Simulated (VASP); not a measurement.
# PtI (Pm-3m) in VASP: single point with PBE

Aim: the single point of PtI with PBE.

All numbers are computed with VASP 6.6.1; they aren't measurements. Logs are shortened: lines on timing, memory, paths and dates and some standing lists are left out, and cuts for length are marked.

**1. The cell of the first run**

It takes space group Pm-3m (No. 221, cubic). Conventional cell: a = 3.909 Å, b = 3.909 Å, c = 3.909 Å, α = 90.00°, β = 90.00°, γ = 90.00°. Within 4.5 Å of Pt (site symmetry m-3m) lie 8 I at 3.39 Å and 6 Pt at 3.91 Å. Within 4.5 Å of I (site symmetry m-3m) lie 8 Pt at 3.39 Å and 6 I at 3.91 Å.

**2. Single point, PBE**

Contents of INCAR:

```
SYSTEM = PtI
PREC = Accurate
ENCUT = 500
EDIFF = 1E-6
ISMEAR = -1
SIGMA = 0.0342
LREAL = .FALSE.
LASPH = .TRUE.
NELM = 120
ALGO = Normal
ISIF = 2
LWAVE = .FALSE.
LCHARG = .TRUE.
GGA = PE
LELF = .TRUE.
LVHAR = .TRUE.
NBANDS = 16
GGA_COMPAT = .FALSE.
```

Contents of KPOINTS:

```
Automatic mesh
0
G
  9 9 9
  0 0 0
```

Contents of POSCAR:

```
PtI
1.0
    3.9092370000      0.0000000000      0.0000000000
    0.0000000000      3.9092370000      0.0000000000
    0.0000000000      0.0000000000      3.9092370000
Pt I
1 1
Direct
    0.0000000000      0.0000000000      0.0000000000
    0.5000000000      0.5000000000      0.5000000000
```

Potentials or basis: VASP PAW PBE potentials, release 64 (Pt, I).

Run with:

```sh
$ cat potpaw_PBE.64/Pt/POTCAR potpaw_PBE.64/I/POTCAR > POTCAR
$ mpirun -np 1 vasp_std > vasp.out
```

OUTCAR:

```text
SYSTEM = PtI
   PREC = Accurate
   ENCUT = 500
   EDIFF = 1E-6
   ISMEAR = -1
   LREAL = .FALSE.
   LASPH = .TRUE.
   NELM = 120
   ISIF = 2
   GGA = PE

 ion  position               nearest neighbor table
   1  0.000  0.000  0.000-   2 3.39   2 3.39   2 3.39   2 3.39   2 3.39   2 3.39   2 3.39   2 3.39

   2  0.500  0.500  0.500-   1 3.39   1 3.39   1 3.39   1 3.39   1 3.39   1 3.39   1 3.39   1 3.39

  LATTYP: Found a simple cubic cell.
 ALAT       =     3.9092370000

  Lattice vectors:

 A1 = (   3.9092370000,   0.0000000000,   0.0000000000)
 A2 = (   0.0000000000,   3.9092370000,   0.0000000000)
 A3 = (   0.0000000000,   0.0000000000,   3.9092370000)

Analysis of symmetry for initial positions (statically):
=====================================================================
 Subroutine PRICEL returns:
 Original cell was already a primitive cell.

 Routine SETGRP: Setting up the symmetry group for a
 simple cubic supercell.

 Subroutine GETGRP returns: Found 48 space group operations
 (whereof 48 operations were pure point group operations)
 out of a pool of 48 trial point group operations.

The static configuration has the point symmetry O_h .

Analysis of symmetry for dynamics (positions and initial velocities):
=====================================================================
 Subroutine PRICEL returns:
 Original cell was already a primitive cell.

 Routine SETGRP: Setting up the symmetry group for a
 simple cubic supercell.

 Subroutine GETGRP returns: Found 48 space group operations
 (whereof 48 operations were pure point group operations)
 out of a pool of 48 trial point group operations.

The dynamic configuration has the point symmetry O_h .

 Subroutine INISYM returns: Found 48 space group operations
 (whereof 48 operations are pure point group operations),
 and found     1 'primitive' translations

----------------------------------------------------------------------------------------

                                     Primitive cell

  volume of cell :      59.7415

  direct lattice vectors                    reciprocal lattice vectors
     3.909237000  0.000000000  0.000000000     0.255804394  0.000000000  0.000000000
     0.000000000  3.909237000  0.000000000     0.000000000  0.255804394  0.000000000
     0.000000000  0.000000000  3.909237000     0.000000000  0.000000000  0.255804394

  length of vectors
     3.909237000  3.909237000  3.909237000     0.255804394  0.255804394  0.255804394

  position of ions in fractional coordinates (direct lattice)
     0.000000000  0.000000000  0.000000000
     0.500000000  0.500000000  0.500000000

  ion indices of the primitive-cell ions
   primitive index   ion index
                 1           1
                 2           2

----------------------------------------------------------------------------------------

 KPOINTS: Automatic mesh

Automatic generation of k-mesh.
 Grid dimensions read from file:
 generate k-points for:    9    9    9

 Generating k-lattice:

  Cartesian coordinates                     Fractional coordinates (reciprocal lattice)
     0.028422710  0.000000000  0.000000000     0.111111111  0.000000000  0.000000000
     0.000000000  0.028422710  0.000000000     0.000000000  0.111111111  0.000000000
     0.000000000  0.000000000  0.028422710     0.000000000  0.000000000  0.111111111

  Length of vectors
     0.028422710  0.028422710  0.028422710

  Shift w.r.t. Gamma in fractional coordinates (k-lattice)
     0.000000000  0.000000000  0.000000000

 Subroutine IBZKPT returns following result:
 ===========================================

 Found     35 irreducible k-points:

 Following reciprocal coordinates:
            Coordinates               Weight
  0.000000  0.000000  0.000000      1.000000
  0.111111  0.000000  0.000000      6.000000
  0.222222  0.000000  0.000000      6.000000
  0.333333  0.000000  0.000000      6.000000
  0.444444  0.000000  0.000000      6.000000
  0.111111  0.111111  0.000000     12.000000
[... 16 lines left out ...]
  0.333333  0.333333  0.111111     24.000000
  0.444444  0.333333  0.111111     48.000000
 [... further k-points ...]
   k-points           NKPTS =     35   k-points in BZ     NKDIM =     35   number of bands    NBANDS=     16
   number of dos      NEDOS =    301   number of ions     NIONS =      2
   total plane-waves  NPLWV =  27000
   dimension x,y,z NGX =    30 NGY =   30 NGZ =   30
   dimension x,y,z NGXF=    60 NGYF=   60 NGZF=   60
   ions per type =               1   1
   NGX,Y,Z   is equivalent  to a cutoff of  12.76, 12.76, 12.76 a.u.
   NGXF,Y,Z  is equivalent  to a cutoff of  25.52, 25.52, 25.52 a.u.
 SYSTEM =  PtI
   PREC   = accura    normal or accurate (medium, high low for compatibility)
   ISTART =      0    job   : 0-new  1-cont  2-samecut
   ICHARG =      2    charge: 1-file 2-atom 10-const
   ISPIN  =      1    spin polarized calculation?
   LNONCOLLINEAR =      F non collinear calculations
   LSORBIT =      F    spin-orbit coupling
   LASPH  =      T    aspherical Exc in radial PAW
   ENCUT  =  500.0 eV  36.75 Ry    6.06 a.u.   7.13  7.13  7.13*2*pi/ulx,y,z
   NELM   =    120;   NELMIN=  2; NELMDL= -5     # of ELM steps
   EDIFF  = 0.1E-05   stopping-criterion for ELM
   LREAL  =      F    real-space projection
   EDIFFG = 0.1E-04   stopping-criterion for IOM
   NSW    =      0    number of steps for IOM
   IBRION =     -1    ionic relax: 0-MD 1-quasi-New 2-CG
   NFREE  =      0    steps in history (QN), initial steepest desc. (CG)
   ISIF   =      2    stress and relaxation
   ISYM   =      2    0-nonsym 1-usesym 2-fastsym
   POTIM  = 0.5000    time-step for ionic-motion
   TEBEG  =    0.0;   TEEND  =   0.0 temperature during run
   PSTRESS=    0.0 pullay stress
   NELECT =      17.0000    total number of electrons
   NUPDOWN=      -1.0000    fix difference up-down
   EMIN   =  10.00;   EMAX   =-10.00  energy-range for DOS
   EFERMI =   0.00;   METHOD = LEGACY
   ISMEAR =    -1;   SIGMA  =   0.03  broadening in eV -4-tet -1-fermi 0-gaus
   EFERMI_NEDOS =   21; number of points for ismear=-14 and -15
   IALGO  =     38    algorithm
   IMIX   =      4    mixing-type and parameters
     AMIX     =   0.40;   BMIX     =  1.00
     AMIX_MAG =   1.60;   BMIX_MAG =  1.00
  volume/ion in A,a.u.               =      29.87       201.58
  Fermi-wavevector in a.u.,A,eV,Ry     =   1.076794  2.034845 15.775744  1.159484
  Thomas-Fermi vector in A             =   2.212688
   LORBIT       =      0    0 simple, 1 ext, 2 COOP (PROOUT), +10 PAW based schemes
   GGA     = PE    functional components
   LHFCALC =     F    Hartree Fock is set to
   AEXX    =    0.0000 exact exchange contribution
   IVDW    =     0    specifies the selected vdW correction
   LEPSILON=     F    determine dielectric tensor
   LRPA    =     F    only Hartree local field effects (RPA)
 non-spin polarized calculation
  energy-cutoff  :      500.00
  volume of cell :       59.74
 maximum number of plane-waves:      1528
 NGX is ok and might be reduce to    30

 number of electron      17.0000000 magnetization

 Free energy of the ion-electron system (eV)
  ---------------------------------------------------
  ext. energy  EPLUGINS =         0.00000000
  ---------------------------------------------------
  free energy    TOTEN  =        -5.16067479 eV

  energy without entropy =       -5.14468607  energy(sigma->0) =       -5.15268043

 E-fermi :   4.8329     XC(G=0):  -9.7673

 val. band max:        4.8157027906   @ k =   0.3333   0.2222   0.1111
 cond. band min:       4.8562696664   @ k =   0.4444   0.2222   0.0000
 fundamental gap:      0.0405668758
 Fermi energy:         4.8328855117

 k-point     1 :       0.0000    0.0000    0.0000
  band No.  band energies     occupation
      1      -8.5133      2.00000
      2       2.9585      2.00000
      3       2.9585      2.00000
      4       3.1129      2.00000
      5       3.1129      2.00000
      6       3.1129      2.00000
[... 8 lines left out ...]
     15      14.9387      0.00000
     16      17.7425      0.00000

 k-point     2 :       0.1111    0.0000    0.0000
  band No.  band energies     occupation
      1      -8.4647      2.00000
      2       2.0207      2.00000
      3       2.9333      2.00000
      4       2.9333      2.00000
      5       2.9773      2.00000
      6       3.1755      2.00000
[... 8 lines left out ...]
     15      14.3211      0.00000
     16      17.7277      0.00000

 k-point     3 :       0.2222    0.0000    0.0000
  band No.  band energies     occupation
      1      -8.3354      2.00000
      2       0.8748      2.00000
      3       2.6661      2.00000
      4       2.6661      2.00000
      5       3.0258      2.00000
      6       3.4702      2.00000
[... 8 lines left out ...]
     15      14.1359      0.00000
     16      17.3767      0.00000

 k-point     4 :       0.3333    0.0000    0.0000
  band No.  band energies     occupation
      1      -8.1761      2.00000
      2      -0.0215      2.00000
      3       2.4630      2.00000
      4       2.4630      2.00000
      5       3.0826      2.00000
      6       3.8153      2.00000
[... 8 lines left out ...]
     15      15.6873      0.00000
     16      16.8308      0.00000

 k-point     5 :       0.4444    0.0000    0.0000
  band No.  band energies     occupation
      1      -8.0638      2.00000
      2      -0.5170      2.00000
      3       2.3561      2.00000
      4       2.3561      2.00000
      5       3.1206      2.00000
      6       3.8252      2.00000
[... 8 lines left out ...]
     15      16.5555      0.00000
     16      17.1946      0.00000

 k-point     6 :       0.1111    0.1111    0.0000
  band No.  band energies     occupation
      1      -8.4173      2.00000
      2       1.7919      2.00000
      3       2.3894      2.00000
      4       2.8490      2.00000
      5       3.0716      2.00000
      6       3.5399      2.00000
[... 8 lines left out ...]
     15      14.8161      0.00000
     16      16.8454      0.00000

 k-point     7 :       0.2222    0.1111    0.0000
  band No.  band energies     occupation
      1      -8.2918      2.00000
      2       0.9024      2.00000
      3       2.2772      2.00000
      4       2.6750      2.00000
      5       3.1304      2.00000
      6       3.5889      2.00000
[... 8 lines left out ...]
     15      14.5958      0.00000
     16      16.6512      0.00000

 k-point     8 :       0.3333    0.1111    0.0000
  band No.  band energies     occupation
      1      -8.1376      2.00000
      2       0.0696      2.00000
      3       2.2384      2.00000
      4       2.5174      2.00000
      5       3.1451      2.00000
      6       3.7604      2.00000
[... 8 lines left out ...]
     15      15.7492      0.00000
     16      16.7240      0.00000

 k-point     9 :       0.4444    0.1111    0.0000
  band No.  band energies     occupation
      1      -8.0291      2.00000
      2      -0.4041      2.00000
      3       2.2021      2.00000
      4       2.4287      2.00000
      5       3.1598      2.00000
      6       3.7794      2.00000
[... 8 lines left out ...]
     15      16.7837      0.00000
     16      16.8913      0.00000
[... 172 lines left out ...]
 k-point    19 :       0.4444    0.1111    0.1111
  band No.  band energies     occupation
      1      -7.9940      2.00000
      2      -0.2959      2.00000
      3       2.1106      2.00000
      4       2.4375      2.00000
      5       3.2048      2.00000
      6       3.7186      2.00000
[... 8 lines left out ...]
     15      16.1494      0.00000
     16      17.1847      0.00000

 k-point    20 :       0.2222    0.2222    0.1111
  band No.  band energies     occupation
      1      -8.1358      2.00000
      2       0.8969      2.00000
      3       1.7209      2.00000
      4       2.2984      2.00000
      5       3.3066      2.00000
      6       3.5466      2.00000
[... 8 lines left out ...]
     15      13.9923      0.00000
     16      17.3522      0.00000

 k-point    21 :       0.3333    0.2222    0.1111
  band No.  band energies     occupation
      1      -7.9980      2.00000
      2       0.4020      2.00000
      3       1.6799      2.00000
      4       2.3948      2.00000
      5       3.2982      2.00000
      6       3.5787      2.00000
[... 8 lines left out ...]
     15      14.9985      0.00000
     16      17.0197      0.00000

 k-point    22 :       0.4444    0.2222    0.1111
  band No.  band energies     occupation
      1      -7.9019      2.00000
      2       0.0108      2.00000
      3       1.7353      2.00000
      4       2.5498      2.00000
      5       3.2855      2.00000
      6       3.5969      2.00000
[... 8 lines left out ...]
     15      15.5232      0.00000
     16      17.0315      0.00000

 k-point    23 :       0.3333    0.3333    0.1111
  band No.  band energies     occupation
      1      -7.8758      2.00000
      2       0.5984      2.00000
      3       1.2045      2.00000
      4       2.5023      2.00000
      5       3.3243      2.00000
      6       3.6024      2.00000
[... 8 lines left out ...]
     15      15.4822      0.00000
     16      16.6731      0.00000

 k-point    24 :       0.4444    0.3333    0.1111
  band No.  band energies     occupation
      1      -7.7913      2.00000
      2       0.4474      2.00000
      3       1.2322      2.00000
      4       2.6908      2.00000
      5       3.2366      2.00000
      6       3.5475      2.00000
[... 8 lines left out ...]
     15      15.8222      0.00000
     16      16.2436      0.00000

 [... further k-points ...]
[... 5 lines left out ...]
  --------------------------------------------------------------------------------------
  -------------------------------------------------------------------------------------
  Total       -3.9984552     -3.9984552     -3.9984552      0.0000000      0.0000000      0.0000000
  in kB     -107.2325946   -107.2325946   -107.2325946      0.0000000      0.0000000      0.0000000
  external PRESSURE =    -107.2325946 kB  Pullay stress =       0.0000000 kB

 VOLUME and BASIS-vectors are now :
 -----------------------------------------------------------------------------
  energy-cutoff  :      500.00
  volume of cell :       59.74
      direct lattice vectors                 reciprocal lattice vectors
     3.909237000  0.000000000  0.000000000     0.255804394  0.000000000  0.000000000
     0.000000000  3.909237000  0.000000000     0.000000000  0.255804394  0.000000000
     0.000000000  0.000000000  3.909237000     0.000000000  0.000000000  0.255804394

 POSITION                                       TOTAL-FORCE (eV/Angst)
 -----------------------------------------------------------------------------------
      0.00000      0.00000      0.00000         0.000000      0.000000      0.000000
      1.95462      1.95462      1.95462         0.000000      0.000000      0.000000
 -----------------------------------------------------------------------------------
    total drift:                                0.000000     -0.000000     -0.000000

  FREE ENERGIE OF THE ION-ELECTRON SYSTEM (eV)
  ---------------------------------------------------
  free  energy   TOTEN  =        -5.1606747946 eV

  energy  without entropy=       -5.1446860672  energy(sigma->0) =       -5.15268043
```

It took 25 s on 1 thread of Intel Xeon 8481C, shared host; peak memory 0.19 GiB.

Results:

```yaml
Free_energy: -5.1607 eV
Pressure: -10.7 GPa
Band_gap_on_the_k_mesh: zero (an odd number of electrons rules out a gap without spin polarisation)
```

Caveat: the cell stands under tension; spin-orbit coupling is left out, which moves the levels of the heavy elements; an odd number of electrons without spin polarisation forces a metal; a magnetic or distorted state may lie lower.

The gap in the log of VASP goes by the Fermi energy; the results here count the filled bands.